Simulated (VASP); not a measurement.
Set up this calculation in VASP 6.6.1, as the native input.

```yaml
Task: single point
Functional: r2SCAN
Potentials_or_basis: VASP PAW PBE potentials, release 64 (B, N)
Cutoff: 580 eV
k_mesh: 12 × 12 × 1
Occupations: gaussian, width 0.02 eV
Spin: no spin polarisation
Dipole_correction: yes
Further_INCAR_settings: ALGO = Normal; EDIFF = 1e-06; NBANDS = 11
```

The system is BN, a slab with vacuum.

```
B N
1.0
     2.50500    0.00000    0.00000
    -1.25250    2.16939    0.00000
     0.00000    0.00000   28.00000
B N
1 1
Cartesian
  0.0000 1.4463 14.0000
  1.2525 0.7231 14.0000
```

The input as run:

POSCAR

```
BN
1.0
    2.5050000000      0.0000000000      0.0000000000
   -1.2525000000      2.1693936365      0.0000000000
    0.0000000000      0.0000000000     28.0000000000
B N
1 1
Direct
    0.3333333333      0.6666666667      0.5000000000
    0.6666666667      0.3333333333      0.5000000000
```

INCAR.step1

```
PREC = Accurate
ENCUT = 580
ISMEAR = 0
SIGMA = 0.02
LREAL = F
LASPH = T
NELM = 120
LDIPOL = T
IDIPOL = 3
DIPOL = 0.5 0.5 0.500
NBANDS = 11
GGA = PE
ALGO = Normal
EDIFF = 1E-5
LWAVE = T
LCHARG = F
GGA_COMPAT = F
NELMDL = -8
```

INCAR.step2

```
PREC = Accurate
ENCUT = 580
EDIFF = 1E-6
ISMEAR = 0
SIGMA = 0.02
LREAL = F
LASPH = T
NELM = 120
ALGO = Normal
ISIF = 2
LWAVE = F
LCHARG = T
LDIPOL = T
IDIPOL = 3
DIPOL = 0.5 0.5 0.500
METAGGA = R2SCAN
LMIXTAU = T
LELF = T
LVHAR = T
LVACPOTAV = T
NBANDS = 11
ISTART = 1
GGA_COMPAT = F
```

KPOINTS

```
Automatic mesh
0
Gamma
  12 12 1
```

Potentials or basis: VASP PAW PBE potentials, release 64 (B, N).

Launch:

```sh
$ cat potpaw_PBE.64/B/POTCAR potpaw_PBE.64/N/POTCAR > POTCAR
$ cp INCAR.step1 INCAR
$ mpirun -np 1 vasp_std > vasp.out
$ cp INCAR.step2 INCAR
$ mpirun -np 1 vasp_std > vasp.out
```

Results of the run:

```
Band gap on the k mesh                 : 5.27 eV, indirect (least direct gap 5.42 eV)
Ionisation potential of the upper face : 6.04 eV
```

Run time: 93 s on 1 thread of AMD EPYC 9R45 96-Core Processor (Zen 5), with other jobs on the host, peak memory 0.28 GiB.
